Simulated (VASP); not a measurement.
# LiNbO3 (R-3) in VASP: further runs

LiNbO3 is run at these levels: PBEsol; tasks: single point, relaxation of cell and atoms.

All numbers are computed with VASP 6.6.1; they aren't measurements. Logs are shortened: lines on timing, memory, paths and dates and some standing lists are left out, and cuts for length are marked.

## (1) The cell of the first run

The structure is trigonal, space group R-3 (No. 148). The conventional cell has a = 5.195 Å, b = 5.195 Å, c = 14.179 Å, α = 90.00°, β = 90.00°, γ = 120.00°. Li (site symmetry 3) has 6 O at 2.14 to 2.24 Å within 2.8 Å. Nb (site symmetry 3) has 6 O at 1.89 to 2.12 Å within 2.5 Å. Within 2.5 Å of O (site symmetry 1) lie 2 Nb at 1.89 to 2.12 Å and 2 Li at 2.14 to 2.24 Å.

## (2) Single point, PBEsol

INCAR

```
SYSTEM = LiNbO3
PREC = Accurate
ENCUT = 520
EDIFF = 1E-6
ISMEAR = 0
SIGMA = 0.02
LREAL = .FALSE.
LASPH = .TRUE.
NELM = 80
ALGO = Normal
ISIF = 2
LWAVE = .FALSE.
LCHARG = .FALSE.
GGA = PS
NBANDS = 45
```

KPOINTS

```
regular mesh
0
G
  6 6 6
  0 0 0
```

POSCAR

```
LiNbO3
1.0
    2.5974691422      1.4996495084      4.7264551862
   -2.5974691422      1.4996495084      4.7264551862
    0.0000000000     -2.9992990170      4.7264551861
Li Nb O
2 2 6
Direct
    0.3567507877      0.3567507877      0.3567507877
    0.6432492123      0.6432492123      0.6432492123
    0.1444094937      0.1444094937      0.1444094937
    0.8555905063      0.8555905063      0.8555905063
    0.5610912778      0.9569062817      0.2157165794
    0.2157165794      0.5610912778      0.9569062817
    0.9569062817      0.2157165794      0.5610912778
    0.4389087222      0.0430937183      0.7842834206
    0.7842834206      0.4389087222      0.0430937183
    0.0430937183      0.7842834206      0.4389087222
```

Potentials or basis: VASP PAW PBE potentials, release 64 (Li_sv, Nb_sv, O).

Started as:

```bash
$ cat potpaw_PBE.64/Li_sv/POTCAR potpaw_PBE.64/Nb_sv/POTCAR potpaw_PBE.64/O/POTCAR > POTCAR
$ mpirun -np 1 vasp_std > vasp.out
```

OUTCAR:

```text
SYSTEM = LiNbO3
   PREC = Accurate
   ENCUT = 520
   EDIFF = 1E-6
   ISMEAR = 0
   LREAL = .FALSE.
   LASPH = .TRUE.
   NELM = 80
   ISIF = 2
   GGA = PS

 ion  position               nearest neighbor table
   1  0.357  0.357  0.357-   8 2.14  10 2.14   9 2.14   6 2.24   5 2.24   7 2.24
   2  0.643  0.643  0.643-   5 2.14   7 2.14   6 2.14   9 2.24   8 2.24  10 2.24
   3  0.144  0.144  0.144-   8 1.89   9 1.89  10 1.89   7 2.12   5 2.12   6 2.12
   4  0.856  0.856  0.856-   5 1.89   6 1.89   7 1.89  10 2.12   8 2.12   9 2.12
   5  0.561  0.957  0.216-   4 1.89   3 2.12   2 2.14   1 2.24
   6  0.216  0.561  0.957-   4 1.89   3 2.12   2 2.14   1 2.24
   7  0.957  0.216  0.561-   4 1.89   3 2.12   2 2.14   1 2.24
   8  0.439  0.043  0.784-   3 1.89   4 2.12   1 2.14   2 2.24
   9  0.784  0.439  0.043-   3 1.89   4 2.12   1 2.14   2 2.24
  10  0.043  0.784  0.439-   3 1.89   4 2.12   1 2.14   2 2.24

  LATTYP: Found a trigonal (rhomboedric) cell.
 ALAT       =     5.5977828843
 COS(alpha) =     0.5693755450

  Lattice vectors:

 A1 = (   2.5974691422,   1.4996495084,   4.7264551862)
 A2 = (  -2.5974691422,   1.4996495084,   4.7264551862)
 A3 = (   0.0000000000,  -2.9992990170,   4.7264551861)

Analysis of symmetry for initial positions (statically):
=====================================================================
 Subroutine PRICEL returns:
 Original cell was already a primitive cell.

 Routine SETGRP: Setting up the symmetry group for a
 trigonal (rhombohedral) supercell.

 Subroutine GETGRP returns: Found  6 space group operations
 (whereof  6 operations were pure point group operations)
 out of a pool of 12 trial point group operations.

The static configuration has the point symmetry S_6 .

Analysis of symmetry for dynamics (positions and initial velocities):
=====================================================================
 Subroutine PRICEL returns:
 Original cell was already a primitive cell.

 Routine SETGRP: Setting up the symmetry group for a
 trigonal (rhombohedral) supercell.

 Subroutine GETGRP returns: Found  6 space group operations
 (whereof  6 operations were pure point group operations)
 out of a pool of 12 trial point group operations.

The dynamic configuration has the point symmetry S_6 .

 Subroutine INISYM returns: Found  6 space group operations
 (whereof  6 operations are pure point group operations),
 and found     1 'primitive' translations

----------------------------------------------------------------------------------------

                                     Primitive cell

  volume of cell :     110.4656

  direct lattice vectors                    reciprocal lattice vectors
     2.597469142  1.499649508  4.726455186     0.192495068  0.111137080  0.070525017
    -2.597469142  1.499649508  4.726455186    -0.192495068  0.111137080  0.070525017
     0.000000000 -2.999299017  4.726455186     0.000000000 -0.222274159  0.070525017

  length of vectors
     5.597782884  5.597782884  5.597782884     0.233194296  0.233194296  0.233194296

  position of ions in fractional coordinates (direct lattice)
     0.356750788  0.356750788  0.356750788
     0.643249212  0.643249212  0.643249212
     0.144409494  0.144409494  0.144409494
     0.855590506  0.855590506  0.855590506
     0.561091278  0.956906282  0.215716579
     0.215716579  0.561091278  0.956906282
     0.956906282  0.215716579  0.561091278
     0.438908722  0.043093718  0.784283421
     0.784283421  0.438908722  0.043093718
     0.043093718  0.784283421  0.438908722

  ion indices of the primitive-cell ions
   primitive index   ion index
                 1           1
                 2           2
                 3           3
                 4           4
                 5           5
                 6           6
                 7           7
                 8           8
                 9           9
                10          10

----------------------------------------------------------------------------------------

 KPOINTS: regular mesh

Automatic generation of k-mesh.
 Grid dimensions read from file:
 generate k-points for:    6    6    6

 Generating k-lattice:

  Cartesian coordinates                     Fractional coordinates (reciprocal lattice)
     0.032082511  0.018522847  0.011754170     0.166666667 -0.000000000  0.000000000
    -0.032082511  0.018522847  0.011754170    -0.000000000  0.166666667  0.000000000
     0.000000000 -0.037045693  0.011754170     0.000000000  0.000000000  0.166666667

  Length of vectors
     0.038865716  0.038865716  0.038865716

  Shift w.r.t. Gamma in fractional coordinates (k-lattice)
     0.000000000  0.000000000  0.000000000

 Subroutine IBZKPT returns following result:
 ===========================================

 Found     40 irreducible k-points:

 Following reciprocal coordinates:
            Coordinates               Weight
  0.000000  0.000000  0.000000      1.000000
  0.166667 -0.000000 -0.000000      6.000000
  0.333333 -0.000000  0.000000      6.000000
  0.500000 -0.000000  0.000000      3.000000
  0.166667  0.166667 -0.000000      6.000000
  0.333333  0.166667  0.000000      6.000000
[... 16 lines left out ...]
  0.333333  0.333333  0.166667      6.000000
  0.500000  0.333333  0.166667      6.000000
 [... further k-points ...]
   k-points           NKPTS =     40   k-points in BZ     NKDIM =     40   number of bands    NBANDS=     45
   number of dos      NEDOS =    301   number of ions     NIONS =     10
   total plane-waves  NPLWV =  74088
   dimension x,y,z NGX =    42 NGY =   42 NGZ =   42
   dimension x,y,z NGXF=    84 NGYF=   84 NGZF=   84
   ions per type =               2   2   6
   NGX,Y,Z   is equivalent  to a cutoff of  12.47, 12.47, 12.47 a.u.
   NGXF,Y,Z  is equivalent  to a cutoff of  24.95, 24.95, 24.95 a.u.
 SYSTEM =  LiNbO3
   PREC   = accura    normal or accurate (medium, high low for compatibility)
   ISTART =      0    job   : 0-new  1-cont  2-samecut
   ICHARG =      2    charge: 1-file 2-atom 10-const
   ISPIN  =      1    spin polarized calculation?
   LNONCOLLINEAR =      F non collinear calculations
   LSORBIT =      F    spin-orbit coupling
   LASPH  =      T    aspherical Exc in radial PAW
   ENCUT  =  520.0 eV  38.22 Ry    6.18 a.u.  10.41 10.41 10.41*2*pi/ulx,y,z
   NELM   =     80;   NELMIN=  2; NELMDL= -5     # of ELM steps
   EDIFF  = 0.1E-05   stopping-criterion for ELM
   LREAL  =      F    real-space projection
   EDIFFG = 0.1E-04   stopping-criterion for IOM
   NSW    =      0    number of steps for IOM
   IBRION =     -1    ionic relax: 0-MD 1-quasi-New 2-CG
   NFREE  =      0    steps in history (QN), initial steepest desc. (CG)
   ISIF   =      2    stress and relaxation
   ISYM   =      2    0-nonsym 1-usesym 2-fastsym
   POTIM  = 0.5000    time-step for ionic-motion
   TEBEG  =    0.0;   TEEND  =   0.0 temperature during run
   PSTRESS=    0.0 pullay stress
   NELECT =      68.0000    total number of electrons
   NUPDOWN=      -1.0000    fix difference up-down
   EMIN   =  10.00;   EMAX   =-10.00  energy-range for DOS
   EFERMI =   0.00;   METHOD = LEGACY
   ISMEAR =     0;   SIGMA  =   0.02  broadening in eV -4-tet -1-fermi 0-gaus
   EFERMI_NEDOS =   21; number of points for ismear=-14 and -15
   IALGO  =     38    algorithm
   IMIX   =      4    mixing-type and parameters
     AMIX     =   0.40;   BMIX     =  1.00
     AMIX_MAG =   1.60;   BMIX_MAG =  1.00
  volume/ion in A,a.u.               =      11.05        74.55
  Fermi-wavevector in a.u.,A,eV,Ry     =   1.392629  2.631687 26.387356  1.939416
  Thomas-Fermi vector in A             =   2.516353
   LORBIT       =      0    0 simple, 1 ext, 2 COOP (PROOUT), +10 PAW based schemes
   GGA     = PS    functional components
   LHFCALC =     F    Hartree Fock is set to
   AEXX    =    0.0000 exact exchange contribution
   IVDW    =     0    specifies the selected vdW correction
   LEPSILON=     F    determine dielectric tensor
   LRPA    =     F    only Hartree local field effects (RPA)
 non-spin polarized calculation
 Gauss-broadening in eV      SIGMA  =   0.02
  energy-cutoff  :      520.00
  volume of cell :      110.47
 maximum number of plane-waves:      3006
 NGX is ok and might be reduce to    42
   NGX = 21   NGY = 21   NGZ = 21

 number of electron      67.9999997 magnetization

 Free energy of the ion-electron system (eV)
  ---------------------------------------------------
  ext. energy  EPLUGINS =         0.00000000
  ---------------------------------------------------
  free energy    TOTEN  =       -83.19007664 eV

  energy without entropy =      -83.19007664  energy(sigma->0) =      -83.19007664

 E-fermi :   3.0298     XC(G=0): -10.7665

 val. band max:        2.9170713401   @ k =  -0.3333  -0.3333   0.1667
 cond. band min:       6.8820122279   @ k =  -0.3333   0.1667   0.1667
 fundamental gap:      3.9649408878
 Fermi energy:         3.0298081280

 k-point     1 :       0.0000    0.0000    0.0000
  band No.  band energies     occupation
      1     -50.9428      2.00000
      2     -50.8532      2.00000
      3     -38.8671      2.00000
      4     -38.8560      2.00000
      5     -27.4926      2.00000
      6     -27.4926      2.00000
[... 37 lines left out ...]
     44      11.7307      0.00000
     45      11.7307      0.00000

 k-point     2 :       0.1667   -0.0000   -0.0000
  band No.  band energies     occupation
      1     -50.9376      2.00000
      2     -50.8585      2.00000
      3     -38.8664      2.00000
      4     -38.8566      2.00000
      5     -27.5051      2.00000
      6     -27.4761      2.00000
[... 1048 lines left out ...]
 k-point    24 :       0.5000    0.3333    0.1667
  band No.  band energies     occupation
      1     -50.9277      2.00000
      2     -50.8684      2.00000
      3     -38.8652      2.00000
      4     -38.8579      2.00000
      5     -27.5276      2.00000
      6     -27.4415      2.00000
[... 37 lines left out ...]
     44      11.5993      0.00000
     45      11.8213      0.00000

 [... further k-points ...]

------------------------ aborting loop because EDIFF is reached ----------------------------------------

  FORCE on cell =-STRESS in cart. coord.  units (eV):
  Direction    XX          YY          ZZ          XY          YZ          ZX
  --------------------------------------------------------------------------------------
  -------------------------------------------------------------------------------------
  Total       -0.0926691     -0.0926691     -0.1557303      0.0000002      0.0000000      0.0000000
  in kB       -1.3440594     -1.3440594     -2.2586909      0.0000032      0.0000000      0.0000000
  external PRESSURE =      -1.6489366 kB  Pullay stress =       0.0000000 kB

 VOLUME and BASIS-vectors are now :
 -----------------------------------------------------------------------------
  energy-cutoff  :      520.00
  volume of cell :      110.47
      direct lattice vectors                 reciprocal lattice vectors
     2.597469142  1.499649508  4.726455186     0.192495068  0.111137080  0.070525017
    -2.597469142  1.499649508  4.726455186    -0.192495068  0.111137080  0.070525017
     0.000000000 -2.999299017  4.726455186     0.000000000 -0.222274159  0.070525017

 POSITION                                       TOTAL-FORCE (eV/Angst)
 -----------------------------------------------------------------------------------
      0.00000     -0.00000      5.05850        -0.000000      0.000000     -0.002882
      0.00000     -0.00000      9.12087        -0.000000     -0.000000      0.002882
      0.00000     -0.00000      2.04764        -0.000000     -0.000000      0.031338
      0.00000     -0.00000     12.13173        -0.000000      0.000000     -0.031338
     -1.02812      1.62947      8.19432        -0.008151     -0.009072      0.000899
     -0.89710     -1.70511      8.19432         0.011932     -0.002523      0.000899
      1.92522      0.07564      8.19432        -0.003781      0.011595      0.000899
      1.02812     -1.62947      5.98504         0.008151      0.009072     -0.000899
      0.89710      1.70511      5.98504        -0.011932      0.002523     -0.000899
     -1.92522     -0.07564      5.98504         0.003781     -0.011595     -0.000899
 -----------------------------------------------------------------------------------
    total drift:                               -0.000000      0.000000     -0.000000

  FREE ENERGIE OF THE ION-ELECTRON SYSTEM (eV)
  ---------------------------------------------------
  free  energy   TOTEN  =       -83.1900766423 eV

  energy  without entropy=      -83.1900766423  energy(sigma->0) =      -83.19007664
```

Wall time 4.8 min (1 thread of Intel Xeon 6975P-C, shared host); peak memory 0.35 GiB.

Results:

| Item | Value |
| --- | --- |
| Free energy | -83.1901 eV |
| Largest force | 0.031 eV/Å |
| Band gap on the k mesh | 3.96 eV, indirect (least direct gap 3.97 eV) |

Forces in eV/Å, atoms in the order of the input:
```
Li   0.000  0.000 -0.003
Li   0.000  0.000  0.003
Nb   0.000  0.000  0.031
Nb   0.000  0.000 -0.031
O   -0.008 -0.009  0.001
O    0.012 -0.003  0.001
O   -0.004  0.012  0.001
O    0.008  0.009 -0.001
O   -0.012  0.003 -0.001
O    0.004 -0.012 -0.001
```

Levels at points of the mesh, in eV from the valence-band top:
```csv
k point,band 30,band 31,band 32,band 33,band 34,band 35,band 36,band 37,band 38,band 39
"(0.00, 0.00, 0.00)",-0.53,-0.47,-0.35,-0.21,-0.21,4.42,4.72,4.88,4.88,5.12
"(0.50, 0.00, 0.00)",-0.65,-0.38,-0.24,-0.18,-0.12,3.99,4.09,4.73,4.96,5.40
"(0.50, 0.50, 0.00)",-0.79,-0.42,-0.31,-0.21,-0.05,3.98,4.45,4.74,4.94,5.37
"(0.50, 0.50, 0.50)",-0.40,-0.33,-0.33,-0.33,-0.33,4.36,4.90,4.90,5.02,5.15
```

Caveat: the cutoff is under 1.25 times the usual one of these potentials, so pressure, stress and relaxed cells hold a basis-set (Pulay) error; the PAW data sets were made with another functional, which shifts forces and pressure a little. A k mesh can miss the band edges.

## (3) Relaxation of cell and atoms, PBEsol

INCAR

```
ALGO     = Normal         # electronic algorithm
EDIFF    = 1E-6           # SCF threshold, eV
EDIFFG   = -0.005         # ionic threshold
ENCUT    = 600            # plane-wave cutoff, eV
GGA      = PS             # functional
IBRION   = 2              # ionic algorithm
ISIF     = 3              # what is computed and relaxed
ISMEAR   = 0              # smearing method
LASPH    = True           # aspherical terms in the spheres
LCHARG   = False          # write CHGCAR
LREAL    = False          # projectors in reciprocal space
LWAVE    = False          # write WAVECAR
NELM     = 60             # most SCF steps
NSW      = 100            # ionic steps
PREC     = Accurate       # precision mode
SIGMA    = 0.02           # smearing width, eV
```

KPOINTS

```
k-points
0
Gamma
  6 6 6
```

POSCAR

```
LiNbO3
1.0
    2.5971044653      1.4994389622      4.7303683983
   -2.5971044653      1.4994389622      4.7303683983
    0.0000000000     -2.9988779244      4.7303683982
Li Nb O
2 2 6
Direct
    0.3564808015      0.3564808015      0.3564808015
    0.6435191985      0.6435191985      0.6435191985
    0.1445315025      0.1445315025      0.1445315025
    0.8554684975      0.8554684975      0.8554684975
    0.5608150050      0.9573600589      0.2151996923
    0.2151996923      0.5608150050      0.9573600589
    0.9573600589      0.2151996923      0.5608150050
    0.4391849950      0.0426399411      0.7848003077
    0.7848003077      0.4391849950      0.0426399411
    0.0426399411      0.7848003077      0.4391849950
```

Potentials or basis: VASP PAW PBE potentials, release 64 (Li_sv, Nb_sv, O).

Started as:

```bash
$ cat potpaw_PBE.64/Li_sv/POTCAR potpaw_PBE.64/Nb_sv/POTCAR potpaw_PBE.64/O/POTCAR > POTCAR
$ mpirun -np 1 vasp_std > vasp.out
```

It took 37 min on 1 thread of Intel Xeon Platinum 8375C at 2.90GHz (Ice Lake), shared host; peak memory 0.43 GiB.

It converged, with:

| Property | Result |
| --- | --- |
| Free energy | -83.2057 eV |
| Relaxed volume | 10.99 Å³/atom |
| Relaxed cell | a = 5.584 Å, b = 5.584 Å, c = 5.584 Å, α = 55.38°, β = 55.38°, γ = 55.38° |
| Space group after relaxing (to 0.05 Å) | R-3 (No. 148) |
| Energy gained by relaxing | 0.1 meV/atom |
| Ionic steps | 12 |
| Pressure after relaxing | 0.0 GPa |
| Largest force after relaxing | 0.005 eV/Å |
| Band gap on the k mesh | 3.96 eV, indirect (least direct gap 3.97 eV) |

Forces in eV/Å, atoms in the order of the input:
```
Li   0.000  0.000  0.005
Li   0.000  0.000 -0.005
Nb   0.000  0.000 -0.002
Nb   0.000  0.000  0.002
O    0.001  0.000 -0.002
O    0.000  0.001 -0.002
O   -0.001  0.000 -0.002
O   -0.001  0.000  0.002
O    0.000 -0.001  0.002
O    0.001  0.000  0.002
```

The path:
| step | energy change (eV) | largest force (eV/Å) | pressure (GPa) | volume (Å³) |
| --- | --- | --- | --- | --- |
| 1 | 0.0000 | 0.0451 | -0.14 | 110.53 |
| 2 | -0.0006 | 0.0147 | -0.22 | 110.37 |
| 3 | -0.0007 | 0.0325 | -0.28 | 110.25 |
| 4 | -0.0009 | 0.0243 | 0.02 | 110.02 |
| 5 | -0.0009 | 0.0222 | 0.10 | 109.96 |
| 6 | -0.0010 | 0.0157 | 0.08 | 109.94 |
| 7 | -0.0011 | 0.0065 | 0.03 | 109.89 |
| 8 | -0.0011 | 0.0060 | 0.00 | 109.92 |
| 9 | -0.0011 | 0.0070 | -0.05 | 109.96 |
| 10 | -0.0011 | 0.0054 | -0.05 | 109.95 |
| 11 | -0.0011 | 0.0057 | -0.03 | 109.93 |
| 12 | -0.0011 | 0.0050 | 0.00 | 109.93 |

Final structure:
```
CELL_PARAMETERS angstrom
2.59508 1.49827 4.71229
-2.59508 1.49827 4.71229
0.00000 -2.99654 4.71229
ATOMIC_POSITIONS crystal
Li 0.35659 0.35659 0.35659
Li 0.64341 0.64341 0.64341
Nb 0.14446 0.14446 0.14446
Nb 0.85554 0.85554 0.85554
O 0.56100 0.95683 0.21638
O 0.21638 0.56100 0.95683
O 0.95683 0.21638 0.56100
O 0.43900 0.04317 0.78363
O 0.78363 0.43900 0.04317
O 0.04317 0.78362 0.43900
```

Levels at points of the mesh, in eV from the valence-band top:
| k point | band 30 | band 31 | band 32 | band 33 | band 34 | band 35 | band 36 | band 37 | band 38 | band 39 |
| --- | --- | --- | --- | --- | --- | --- | --- | --- | --- | --- |
| (0.00, 0.00, 0.00) | -0.54 | -0.47 | -0.35 | -0.21 | -0.21 | 4.41 | 4.71 | 4.87 | 4.87 | 5.12 |
| (0.50, 0.00, 0.00) | -0.65 | -0.39 | -0.24 | -0.18 | -0.13 | 3.99 | 4.08 | 4.73 | 4.96 | 5.39 |
| (0.50, 0.50, 0.00) | -0.79 | -0.42 | -0.31 | -0.21 | -0.06 | 3.97 | 4.44 | 4.74 | 4.94 | 5.38 |
| (0.50, 0.50, 0.50) | -0.41 | -0.34 | -0.34 | -0.33 | -0.33 | 4.36 | 4.90 | 4.90 | 5.02 | 5.15 |

Caveat: the cutoff is under 1.25 times the usual one of these potentials, so pressure, stress and relaxed cells hold a basis-set (Pulay) error; the PAW data sets were made with another functional, which shifts forces and pressure a little.
